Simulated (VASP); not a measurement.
# Nb (Im-3m) in VASP: notebook, part 2 of 2

VASP 6.6.1.

## 3. Single point, PBE (volume scaled by 0.98)

The input, INCAR:

```
ALGO     = Normal         # electronic algorithm
EDIFF    = 1E-7           # SCF threshold, eV
ENCUT    = 520            # plane-wave cutoff, eV
GGA      = PE             # functional
ISIF     = 2              # what is computed and relaxed
ISMEAR   = -1             # smearing method
LASPH    = True           # aspherical terms in the spheres
LCHARG   = False          # write CHGCAR
LREAL    = False          # projectors in reciprocal space
LWAVE    = False          # write WAVECAR
NBANDS   = 12             # bands
NELM     = 100            # most SCF steps
PREC     = Accurate       # precision mode
SIGMA    = 0.08           # smearing width, eV
```

The input, KPOINTS:

```
k-points
0
Gamma
  16 16 16
```

The input, POSCAR:

```
Nb
1.0
   -1.6438049917      1.6438049917      1.6438049917
    1.6438049917     -1.6438049917      1.6438049917
    1.6438049917      1.6438049917     -1.6438049917
Nb
1
Direct
    0.0000000000      0.0000000000      0.0000000000
```

Potentials or basis: VASP PAW PBE potentials, release 64 (Nb_sv).

On the command line:

```bash
$ cat potpaw_PBE.64/Nb_sv/POTCAR > POTCAR
$ mpirun -np 1 vasp_std > vasp.out
```

OUTCAR:

```text
EDIFF = 1E-7
   ENCUT = 520
   GGA = PE
   ISIF = 2
   ISMEAR = -1
   LASPH = True
   LREAL = False
   NELM = 100
   PREC = Accurate

 ion  position               nearest neighbor table
   1  0.000  0.000  0.000-

  LATTYP: Found a body centered cubic cell.
 ALAT       =     3.2876099834

  Lattice vectors:

 A1 = (  -1.6438049917,   1.6438049917,   1.6438049917)
 A2 = (   1.6438049917,  -1.6438049917,   1.6438049917)
 A3 = (   1.6438049917,   1.6438049917,  -1.6438049917)

Analysis of symmetry for initial positions (statically):
=====================================================================
 Subroutine PRICEL returns:
 Original cell was already a primitive cell.

 Routine SETGRP: Setting up the symmetry group for a
 body centered cubic supercell.

 Subroutine GETGRP returns: Found 48 space group operations
 (whereof 48 operations were pure point group operations)
 out of a pool of 48 trial point group operations.

The static configuration has the point symmetry O_h .

Analysis of symmetry for dynamics (positions and initial velocities):
=====================================================================
 Subroutine PRICEL returns:
 Original cell was already a primitive cell.

 Routine SETGRP: Setting up the symmetry group for a
 body centered cubic supercell.

 Subroutine GETGRP returns: Found 48 space group operations
 (whereof 48 operations were pure point group operations)
 out of a pool of 48 trial point group operations.

The dynamic configuration has the point symmetry O_h .

 Subroutine INISYM returns: Found 48 space group operations
 (whereof 48 operations are pure point group operations),
 and found     1 'primitive' translations

----------------------------------------------------------------------------------------

                                     Primitive cell

  volume of cell :      17.7669

  direct lattice vectors                    reciprocal lattice vectors
    -1.643804992  1.643804992  1.643804992     0.000000000  0.304172333  0.304172333
     1.643804992 -1.643804992  1.643804992     0.304172333  0.000000000  0.304172333
     1.643804992  1.643804992 -1.643804992     0.304172333  0.304172333  0.000000000

  length of vectors
     2.847153763  2.847153763  2.847153763     0.430164639  0.430164639  0.430164639

  position of ions in fractional coordinates (direct lattice)
     0.000000000  0.000000000  0.000000000

  ion indices of the primitive-cell ions
   primitive index   ion index
                 1           1

----------------------------------------------------------------------------------------

 KPOINTS: k-points

Automatic generation of k-mesh.
 Grid dimensions read from file:
 generate k-points for:   16   16   16

 Generating k-lattice:

  Cartesian coordinates                     Fractional coordinates (reciprocal lattice)
     0.000000000  0.019010771  0.019010771     0.062500000  0.000000000  0.000000000
     0.019010771  0.000000000  0.019010771     0.000000000  0.062500000  0.000000000
     0.019010771  0.019010771  0.000000000     0.000000000  0.000000000  0.062500000

  Length of vectors
     0.026885290  0.026885290  0.026885290

  Shift w.r.t. Gamma in fractional coordinates (k-lattice)
     0.000000000  0.000000000  0.000000000

 Subroutine IBZKPT returns following result:
 ===========================================

 Found    145 irreducible k-points:

 Following reciprocal coordinates:
            Coordinates               Weight
  0.000000  0.000000  0.000000      1.000000
  0.062500  0.000000  0.000000     12.000000
  0.125000  0.000000  0.000000     12.000000
  0.187500  0.000000  0.000000     12.000000
  0.250000  0.000000  0.000000     12.000000
  0.312500  0.000000  0.000000     12.000000
[... 16 lines left out ...]
  0.187500  0.187500  0.000000     24.000000
  0.250000  0.187500  0.000000     48.000000
 [... further k-points ...]
   k-points           NKPTS =    145   k-points in BZ     NKDIM =    145   number of bands    NBANDS=     12
   number of dos      NEDOS =    301   number of ions     NIONS =      1
   total plane-waves  NPLWV =  13824
   dimension x,y,z NGX =    24 NGY =   24 NGZ =   24
   dimension x,y,z NGXF=    48 NGYF=   48 NGZF=   48
   ions per type =               1
   NGX,Y,Z   is equivalent  to a cutoff of  14.01, 14.01, 14.01 a.u.
   NGXF,Y,Z  is equivalent  to a cutoff of  28.03, 28.03, 28.03 a.u.
 SYSTEM =  unknown system
   PREC   = accura    normal or accurate (medium, high low for compatibility)
   ISTART =      0    job   : 0-new  1-cont  2-samecut
   ICHARG =      2    charge: 1-file 2-atom 10-const
   ISPIN  =      1    spin polarized calculation?
   LNONCOLLINEAR =      F non collinear calculations
   LSORBIT =      F    spin-orbit coupling
   LASPH  =      T    aspherical Exc in radial PAW
   ENCUT  =  520.0 eV  38.22 Ry    6.18 a.u.   5.29  5.29  5.29*2*pi/ulx,y,z
   NELM   =    100;   NELMIN=  2; NELMDL= -5     # of ELM steps
   EDIFF  = 0.1E-06   stopping-criterion for ELM
   LREAL  =      F    real-space projection
   EDIFFG = 0.1E-05   stopping-criterion for IOM
   NSW    =      0    number of steps for IOM
   IBRION =     -1    ionic relax: 0-MD 1-quasi-New 2-CG
   NFREE  =      0    steps in history (QN), initial steepest desc. (CG)
   ISIF   =      2    stress and relaxation
   ISYM   =      2    0-nonsym 1-usesym 2-fastsym
   POTIM  = 0.5000    time-step for ionic-motion
   TEBEG  =    0.0;   TEEND  =   0.0 temperature during run
   PSTRESS=    0.0 pullay stress
   NELECT =      13.0000    total number of electrons
   NUPDOWN=      -1.0000    fix difference up-down
   EMIN   =  10.00;   EMAX   =-10.00  energy-range for DOS
   EFERMI =   0.00;   METHOD = LEGACY
   ISMEAR =    -1;   SIGMA  =   0.08  broadening in eV -4-tet -1-fermi 0-gaus
   EFERMI_NEDOS =   21; number of points for ismear=-14 and -15
   IALGO  =     38    algorithm
   IMIX   =      4    mixing-type and parameters
     AMIX     =   0.40;   BMIX     =  1.00
     AMIX_MAG =   1.60;   BMIX_MAG =  1.00
  volume/ion in A,a.u.               =      17.77       119.90
  Fermi-wavevector in a.u.,A,eV,Ry     =   1.475205  2.787733 29.609397  2.176229
  Thomas-Fermi vector in A             =   2.589882
   LORBIT       =      0    0 simple, 1 ext, 2 COOP (PROOUT), +10 PAW based schemes
   GGA     = PE    functional components
[... 5 lines left out ...]
 non-spin polarized calculation
  energy-cutoff  :      520.00
  volume of cell :       17.77
 maximum number of plane-waves:       490
 NGX is ok and might be reduce to    24
   NGX = 11   NGY = 11   NGZ = 11

 number of electron      13.0000001 magnetization

 Free energy of the ion-electron system (eV)
  ---------------------------------------------------
  ext. energy  EPLUGINS =         0.00000000
  ---------------------------------------------------
  free energy    TOTEN  =       -10.22935295 eV

  energy without entropy =      -10.19931488  energy(sigma->0) =      -10.21433392

 E-fermi :  11.3840     XC(G=0): -12.5702

 val. band max:       11.3805014695   @ k =   0.1250   0.0625   0.0000
 cond. band min:      11.3870042711   @ k =   0.3125   0.1875   0.1250
 fundamental gap:      0.0065028017
 Fermi energy:        11.3840332866

 k-point     1 :       0.0000    0.0000    0.0000
  band No.  band energies     occupation
      1     -42.9741      2.00000
      2     -18.2416      2.00000
      3     -18.2416      2.00000
      4     -18.2416      2.00000
      5       5.4007      2.00000
      6      11.7369      0.02401
      7      11.7369      0.02401
      8      11.7369      0.02401
      9      14.6919      0.00000
     10      14.6919      0.00000
     11      25.6290      0.00000
     12      25.6290      0.00000

 k-point     2 :       0.0625    0.0000    0.0000
  band No.  band energies     occupation
      1     -42.9645      2.00000
      2     -18.2999      2.00000
      3     -18.2592      2.00000
      4     -18.2421      2.00000
      5       5.5651      2.00000
      6      11.6349      0.08331
      7      11.7126      0.03238
      8      11.8940      0.00340
      9      14.5337      0.00000
     10      14.6918      0.00000
     11      25.7655      0.00000
     12      25.9134      0.00000
[... 316 lines left out ...]
 k-point    24 :       0.2500    0.1875    0.0000
  band No.  band energies     occupation
      1     -42.7453      2.00000
      2     -19.3531      2.00000
      3     -18.7002      2.00000
      4     -18.3647      2.00000
      5       8.6246      2.00000
      6      10.0569      2.00000
      7      10.9510      1.99112
      8      14.1116      0.00000
      9      15.4845      0.00000
     10      17.3926      0.00000
     11      24.5543      0.00000
     12      26.1871      0.00000

 [... further k-points ...]

------------------------ aborting loop because EDIFF is reached ----------------------------------------

  FORCE on cell =-STRESS in cart. coord.  units (eV):
  Direction    XX          YY          ZZ          XY          YZ          ZX
  --------------------------------------------------------------------------------------
  -------------------------------------------------------------------------------------
  Total        0.3579892      0.3579892      0.3579892      0.0000000      0.0000000      0.0000000
  in kB       32.2826862     32.2826862     32.2826862      0.0000000      0.0000000      0.0000000
  external PRESSURE =      32.2826862 kB  Pullay stress =       0.0000000 kB

 VOLUME and BASIS-vectors are now :
 -----------------------------------------------------------------------------
  energy-cutoff  :      520.00
  volume of cell :       17.77
      direct lattice vectors                 reciprocal lattice vectors
    -1.643804992  1.643804992  1.643804992     0.000000000  0.304172333  0.304172333
     1.643804992 -1.643804992  1.643804992     0.304172333  0.000000000  0.304172333
     1.643804992  1.643804992 -1.643804992     0.304172333  0.304172333  0.000000000

 POSITION                                       TOTAL-FORCE (eV/Angst)
 -----------------------------------------------------------------------------------
      0.00000      0.00000      0.00000         0.000000      0.000000     -0.000000
 -----------------------------------------------------------------------------------
    total drift:                                0.000000      0.000000     -0.000000

  FREE ENERGIE OF THE ION-ELECTRON SYSTEM (eV)
  ---------------------------------------------------
  free  energy   TOTEN  =       -10.2293529545 eV

  energy  without entropy=      -10.1993148802  energy(sigma->0) =      -10.21433392
```

It took 11 s on 1 thread of Intel Xeon 6975P-C (Granite Rapids), shared host; peak memory 0.15 GiB.

Results:

- Free energy: -10.2294 eV
- Pressure: 3.2 GPa
